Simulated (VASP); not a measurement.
# C (P6_3/mmc) in VASP: single point with LDA

Aim: the single point of C with LDA.

All numbers are computed with VASP 6.6.1; they aren't measurements. Logs are shortened: lines on timing, memory, paths and dates and some standing lists are left out, and cuts for length are marked.

## 1. The cell of the first run

Symmetry: P6_3/mmc, No. 194, hexagonal system. Conventional cell: a = 2.445 Å, b = 2.445 Å, c = 6.614 Å, α = 90.00°, β = 90.00°, γ = 120.00°. Within 1.9 Å of C (site symmetry -6m2) lie 3 C at 1.41 Å. C (site symmetry -6m2) has 3 C at 1.41 Å within 1.9 Å.

## 2. Single point, LDA

File INCAR:

```
PREC = Accurate ; ENCUT = 600
EDIFF = 1E-6 ; ISMEAR = -1
SIGMA = 0.05 ; LREAL = F
LASPH = T ; NELM = 120
ALGO = Normal ; ISIF = 2
LWAVE = F ; LCHARG = F
NBANDS = 16 ; GGA_COMPAT = F
```

File KPOINTS:

```
Automatic mesh
0
Gamma
  8 8 3
```

File POSCAR:

```
C
1.0
    2.4446879527      0.0000000000      0.0000000000
   -1.2223439763      2.1171618713      0.0000000000
    0.0000000000      0.0000000000      6.6135425183
C
4
Direct
    0.0000000000      0.0000000000      0.2500000000
    1.0000000000      1.0000000000      0.7500000000
    0.3333333333      0.6666666667      0.2500000000
    0.6666666667      0.3333333333      0.7500000000
```

Potentials or basis: VASP PAW LDA potentials, release 64 (C).

Run with:

```console
> cat potpaw_LDA.64/C/POTCAR > POTCAR
> mpirun -np 1 vasp_std > vasp.out
```

OUTCAR:

```text
PREC = Accurate
   ENCUT = 600
   EDIFF = 1E-6
   ISMEAR = -1
   LREAL = F
   LASPH = T
   NELM = 120
   ISIF = 2

 ion  position               nearest neighbor table
   1  0.000  0.000  0.250-   3 1.41   3 1.41   3 1.41
   2  0.000  0.000  0.750-   4 1.41   4 1.41   4 1.41
   3  0.333  0.667  0.250-   1 1.41   1 1.41   1 1.41
   4  0.667  0.333  0.750-   2 1.41   2 1.41   2 1.41

  LATTYP: Found a hexagonal cell.
 ALAT       =     2.4446879527
 C/A-ratio  =     2.7052706301

  Lattice vectors:

 A1 = (   2.4446879527,   0.0000000000,   0.0000000000)
 A2 = (  -1.2223439763,   2.1171618713,   0.0000000000)
 A3 = (   0.0000000000,   0.0000000000,   6.6135425183)

Analysis of symmetry for initial positions (statically):
=====================================================================
 Subroutine PRICEL returns:
 Original cell was already a primitive cell.

 Routine SETGRP: Setting up the symmetry group for a
 hexagonal supercell.

 Subroutine GETGRP returns: Found 24 space group operations
 (whereof 12 operations were pure point group operations)
 out of a pool of 24 trial point group operations.

The static configuration has the point symmetry D_3d.
 The point group associated with its full space group is D_6h.

Analysis of symmetry for dynamics (positions and initial velocities):
=====================================================================
 Subroutine PRICEL returns:
 Original cell was already a primitive cell.

 Routine SETGRP: Setting up the symmetry group for a
 hexagonal supercell.

 Subroutine GETGRP returns: Found 24 space group operations
 (whereof 12 operations were pure point group operations)
 out of a pool of 24 trial point group operations.

The dynamic configuration has the point symmetry D_3d.
 The point group associated with its full space group is D_6h.

 Subroutine INISYM returns: Found 24 space group operations
 (whereof 12 operations are pure point group operations),
 and found     1 'primitive' translations

----------------------------------------------------------------------------------------

                                     Primitive cell

  volume of cell :      34.2304

  direct lattice vectors                    reciprocal lattice vectors
     2.444687953  0.000000000  0.000000000     0.409050161  0.236165220  0.000000000
    -1.222343976  2.117161871  0.000000000     0.000000000  0.472330441  0.000000000
     0.000000000  0.000000000  6.613542518     0.000000000  0.000000000  0.151204895

  length of vectors
     2.444687953  2.444687953  6.613542518     0.472330441  0.472330441  0.151204895

  position of ions in fractional coordinates (direct lattice)
     0.000000000  0.000000000  0.250000000
     0.000000000  0.000000000  0.750000000
     0.333333333  0.666666667  0.250000000
     0.666666667  0.333333333  0.750000000

  ion indices of the primitive-cell ions
   primitive index   ion index
                 1           1
                 2           2
                 3           3
                 4           4

----------------------------------------------------------------------------------------

 KPOINTS: Automatic mesh

Automatic generation of k-mesh.
 Grid dimensions read from file:
 generate k-points for:    8    8    3

 Generating k-lattice:

  Cartesian coordinates                     Fractional coordinates (reciprocal lattice)
     0.051131270  0.029520653  0.000000000     0.125000000  0.000000000  0.000000000
     0.000000000  0.059041305  0.000000000     0.000000000  0.125000000  0.000000000
     0.000000000  0.000000000  0.050401632     0.000000000  0.000000000  0.333333333

  Length of vectors
     0.059041305  0.059041305  0.050401632

  Shift w.r.t. Gamma in fractional coordinates (k-lattice)
     0.000000000  0.000000000  0.000000000

 Subroutine IBZKPT returns following result:
 ===========================================

 Found     20 irreducible k-points:

 Following reciprocal coordinates:
            Coordinates               Weight
  0.000000  0.000000  0.000000      1.000000
  0.125000 -0.000000  0.000000      6.000000
  0.250000 -0.000000  0.000000      6.000000
  0.375000 -0.000000  0.000000      6.000000
  0.500000 -0.000000  0.000000      3.000000
  0.125000  0.125000  0.000000      6.000000
[... 12 lines left out ...]
  0.250000  0.250000  0.333333     12.000000
  0.375000  0.250000  0.333333     12.000000
   k-points           NKPTS =     20   k-points in BZ     NKDIM =     20   number of bands    NBANDS=     16
   number of dos      NEDOS =    301   number of ions     NIONS =      4
   total plane-waves  NPLWV =  21600
   dimension x,y,z NGX =    20 NGY =   20 NGZ =   54
   dimension x,y,z NGXF=    40 NGYF=   40 NGZF=  108
   ions per type =               4
   NGX,Y,Z   is equivalent  to a cutoff of  13.60, 13.60, 13.57 a.u.
   NGXF,Y,Z  is equivalent  to a cutoff of  27.20, 27.20, 27.15 a.u.
 SYSTEM =  unknown system
   PREC   = accura    normal or accurate (medium, high low for compatibility)
   ISTART =      0    job   : 0-new  1-cont  2-samecut
   ICHARG =      2    charge: 1-file 2-atom 10-const
   ISPIN  =      1    spin polarized calculation?
   LNONCOLLINEAR =      F non collinear calculations
   LSORBIT =      F    spin-orbit coupling
   LASPH  =      T    aspherical Exc in radial PAW
   ENCUT  =  600.0 eV  44.10 Ry    6.64 a.u.   4.88  4.88 13.21*2*pi/ulx,y,z
   NELM   =    120;   NELMIN=  2; NELMDL= -5     # of ELM steps
   EDIFF  = 0.1E-05   stopping-criterion for ELM
   LREAL  =      F    real-space projection
   EDIFFG = 0.1E-04   stopping-criterion for IOM
   NSW    =      0    number of steps for IOM
   IBRION =     -1    ionic relax: 0-MD 1-quasi-New 2-CG
   NFREE  =      0    steps in history (QN), initial steepest desc. (CG)
   ISIF   =      2    stress and relaxation
   ISYM   =      2    0-nonsym 1-usesym 2-fastsym
   POTIM  = 0.5000    time-step for ionic-motion
   TEBEG  =    0.0;   TEEND  =   0.0 temperature during run
   PSTRESS=    0.0 pullay stress
   NELECT =      16.0000    total number of electrons
   NUPDOWN=      -1.0000    fix difference up-down
   EMIN   =  10.00;   EMAX   =-10.00  energy-range for DOS
   EFERMI =   0.00;   METHOD = LEGACY
   ISMEAR =    -1;   SIGMA  =   0.05  broadening in eV -4-tet -1-fermi 0-gaus
   EFERMI_NEDOS =   21; number of points for ismear=-14 and -15
   IALGO  =     38    algorithm
   IMIX   =      4    mixing-type and parameters
     AMIX     =   0.40;   BMIX     =  1.00
     AMIX_MAG =   1.60;   BMIX_MAG =  1.00
  volume/ion in A,a.u.               =       8.56        57.75
  Fermi-wavevector in a.u.,A,eV,Ry     =   1.270509  2.400913 21.962417  1.614192
  Thomas-Fermi vector in A             =   2.403492
   LORBIT       =      0    0 simple, 1 ext, 2 COOP (PROOUT), +10 PAW based schemes
   GGA     = CA    functional components
   LHFCALC =     F    Hartree Fock is set to
   AEXX    =    0.0000 exact exchange contribution
   IVDW    =     0    specifies the selected vdW correction
   LEPSILON=     F    determine dielectric tensor
   LRPA    =     F    only Hartree local field effects (RPA)
 non-spin polarized calculation
  energy-cutoff  :      600.00
  volume of cell :       34.23
 maximum number of plane-waves:      1161
 NGX is ok and might be reduce to    20

 number of electron      16.0000001 magnetization

 Free energy of the ion-electron system (eV)
  ---------------------------------------------------
  ext. energy  EPLUGINS =         0.00000000
  ---------------------------------------------------
  free energy    TOTEN  =       -40.46380397 eV

  energy without entropy =      -40.46380396  energy(sigma->0) =      -40.46380397

 E-fermi :   4.8880     XC(G=0): -10.8988

 val. band max:        4.0316567237   @ k =   0.3750   0.2500   0.0000
 cond. band min:       5.7822639184   @ k =   0.3750   0.2500   0.3333
 fundamental gap:      1.7506071947
 Fermi energy:         4.8879590989

 k-point     1 :       0.0000    0.0000    0.0000
  band No.  band energies     occupation
      1     -14.8135      2.00000
      2     -14.4595      2.00000
      3      -3.9816      2.00000
      4      -1.7878      2.00000
      5       1.8369      2.00000
      6       1.8369      2.00000
[... 8 lines left out ...]
     15      16.3863      0.00000
     16      16.6203      0.00000

 k-point     2 :       0.1250   -0.0000    0.0000
  band No.  band energies     occupation
      1     -14.4373      2.00000
      2     -14.0914      2.00000
      3      -3.5187      2.00000
      4      -1.3575      2.00000
      5       0.4561      2.00000
      6       0.5105      2.00000
[... 8 lines left out ...]
     15      15.3949      0.00000
     16      15.6262      0.00000

 k-point     3 :       0.2500   -0.0000    0.0000
  band No.  band energies     occupation
      1     -13.3183      2.00000
      2     -12.9964      2.00000
      3      -2.5684      2.00000
      4      -2.4545      2.00000
      5      -2.1538      2.00000
      6      -0.2364      2.00000
[... 8 lines left out ...]
     15      18.4519      0.00000
     16      18.5030      0.00000

 k-point     4 :       0.3750   -0.0000    0.0000
  band No.  band energies     occupation
      1     -11.4914      2.00000
      2     -11.2084      2.00000
      3      -5.8898      2.00000
      4      -5.7153      2.00000
      5      -1.2660      2.00000
      6      -1.2053      2.00000
[... 8 lines left out ...]
     15      19.0848      0.00000
     16      21.2718      0.00000

 k-point     5 :       0.5000   -0.0000    0.0000
  band No.  band energies     occupation
      1      -9.3252      2.00000
      2      -9.1957      2.00000
      3      -8.4797      2.00000
      4      -8.3827      2.00000
      5      -1.6356      2.00000
      6      -1.5730      2.00000
[... 8 lines left out ...]
     15      18.9692      0.00000
     16      19.9459      0.00000

 k-point     6 :       0.1250    0.1250    0.0000
  band No.  band energies     occupation
      1     -13.6897      2.00000
      2     -13.3599      2.00000
      3      -2.6037      2.00000
      4      -1.3186      2.00000
      5      -1.2696      2.00000
      6      -0.5139      2.00000
[... 8 lines left out ...]
     15      16.1360      0.00000
     16      16.1678      0.00000
[... 191 lines left out ...]
 k-point    17 :       0.2500    0.1250    0.3333
  band No.  band energies     occupation
      1     -12.1455      2.00000
      2     -11.9965      2.00000
      3      -4.1179      2.00000
      4      -4.0534      2.00000
      5      -1.8634      2.00000
      6      -1.8238      2.00000
[... 8 lines left out ...]
     15      18.2556      0.00000
     16      18.6123      0.00000

 k-point    18 :       0.3750    0.1250    0.3333
  band No.  band energies     occupation
      1     -10.0293      2.00000
      2      -9.9046      2.00000
      3      -7.1717      2.00000
      4      -7.0768      2.00000
      5      -2.6372      2.00000
      6      -2.5906      2.00000
[... 8 lines left out ...]
     15      18.2426      0.00000
     16      19.1458      0.00000

 k-point    19 :       0.2500    0.2500    0.3333
  band No.  band energies     occupation
      1     -10.3728      2.00000
      2     -10.2430      2.00000
      3      -5.5717      2.00000
      4      -5.5279      2.00000
      5      -4.2235      2.00000
      6      -4.1904      2.00000
[... 8 lines left out ...]
     15      17.4631      0.00000
     16      18.1157      0.00000

 k-point    20 :       0.3750    0.2500    0.3333
  band No.  band energies     occupation
      1      -8.3470      2.00000
      2      -8.2868      2.00000
      3      -7.5794      2.00000
      4      -7.5482      2.00000
      5      -5.0128      2.00000
      6      -4.9489      2.00000
[... 8 lines left out ...]
     15      18.0453      0.00000
     16      18.7518      0.00000

------------------------ aborting loop because EDIFF is reached ----------------------------------------

  FORCE on cell =-STRESS in cart. coord.  units (eV):
  Direction    XX          YY          ZZ          XY          YZ          ZX
  --------------------------------------------------------------------------------------
  -------------------------------------------------------------------------------------
  Total        0.1811969      0.1811969     -0.0991124      0.0000000      0.0000000      0.0000000
  in kB        8.4810494      8.4810494     -4.6390295      0.0000000      0.0000000      0.0000000
  external PRESSURE =       4.1076897 kB  Pullay stress =       0.0000000 kB

 VOLUME and BASIS-vectors are now :
 -----------------------------------------------------------------------------
  energy-cutoff  :      600.00
  volume of cell :       34.23
      direct lattice vectors                 reciprocal lattice vectors
     2.444687953  0.000000000  0.000000000     0.409050161  0.236165220  0.000000000
    -1.222343976  2.117161871  0.000000000     0.000000000  0.472330441  0.000000000
     0.000000000  0.000000000  6.613542518     0.000000000  0.000000000  0.151204895

 POSITION                                       TOTAL-FORCE (eV/Angst)
 -----------------------------------------------------------------------------------
      0.00000      0.00000      1.65339        -0.000000      0.000000      0.000000
      0.00000      0.00000      4.96016         0.000000     -0.000000     -0.000000
     -0.00000      1.41144      1.65339         0.000000     -0.000000     -0.000000
      1.22234      0.70572      4.96016        -0.000000      0.000000      0.000000
 -----------------------------------------------------------------------------------
    total drift:                               -0.000000      0.000000      0.000000

  FREE ENERGIE OF THE ION-ELECTRON SYSTEM (eV)
  ---------------------------------------------------
  free  energy   TOTEN  =       -40.4638039686 eV

  energy  without entropy=      -40.4638039626  energy(sigma->0) =      -40.46380397
```

Run time: 9.4 s. Hardware: 1 thread of Intel Xeon (Emerald Rapids), shared host; peak memory 0.13 GiB.

What came out:

```
Free energy : -40.4638 eV
Pressure    : 0.4 GPa
```

Stress tensor (GPa, compression positive):
```
 0.85  0.00  0.00
 0.00  0.85  0.00
 0.00  0.00 -0.46
```
